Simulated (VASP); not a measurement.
Write the native input for VASP 6.6.1 that does the following.

| Item | Value |
| --- | --- |
| Task | single point |
| Functional | PBE |
| Potentials or basis | VASP PAW PBE potentials, release 64 (Ce) |
| Cutoff | 500 eV |
| k mesh | 10 × 10 × 10 |
| Occupations | fermi-dirac, width 0.05 eV |
| Spin | collinear spin, ferromagnetic start |
| Starting moments | [1.0] μB |
| Dipole correction | no |
| Further INCAR settings | ALGO = Normal; EDIFF = 1e-06; NBANDS = 16 |

The structure of Ce lies in POSCAR:

```
Ce
1.0
   -1.9432985503      1.9432985503      1.9432985503
    1.9432985503     -1.9432985503      1.9432985503
    1.9432985503      1.9432985503     -1.9432985503
Ce
1
Direct
    0.0000000000      0.0000000000      0.0000000000
```

This isn't the form of Ce at room conditions, which is fcc.

One way to write it, as run:

INCAR

```
  ALGO = Normal
  EDIFF = 1E-6
  ENCUT = 500
  GGA = PE
  GGA_COMPAT = False
  ISIF = 2
  ISMEAR = -1
  ISPIN = 2
  LASPH = True
  LCHARG = False
  LMAXMIX = 6
  LORBIT = 11
  LREAL = False
  LWAVE = False
  MAGMOM = 1
  NBANDS = 16
  NELM = 200
  PREC = Accurate
  SIGMA = 0.05
```

KPOINTS

```
k-points
0
Gamma
  10 10 10
```

Potentials or basis: VASP PAW PBE potentials, release 64 (Ce).

Run with:

```bash
$ cat potpaw_PBE.64/Ce/POTCAR > POTCAR
$ mpirun -np 1 vasp_std > vasp.out
```

Results of the run:

```json
{"Pressure": "-0.9 GPa", "Net moment": "1.00 μB per cell", "Site moments": "Ce +0.79 μB", "Valence electrons inside the program's atomic spheres": "Ce 9.81"}
```

Caveat: the magnetic or orbital state may not be the lowest.

It took 110 s on 1 thread of Intel(R) Xeon(R) Platinum 8375C CPU @ 2.90GHz (Ice Lake), on a shared host, peak memory 0.21 GiB.
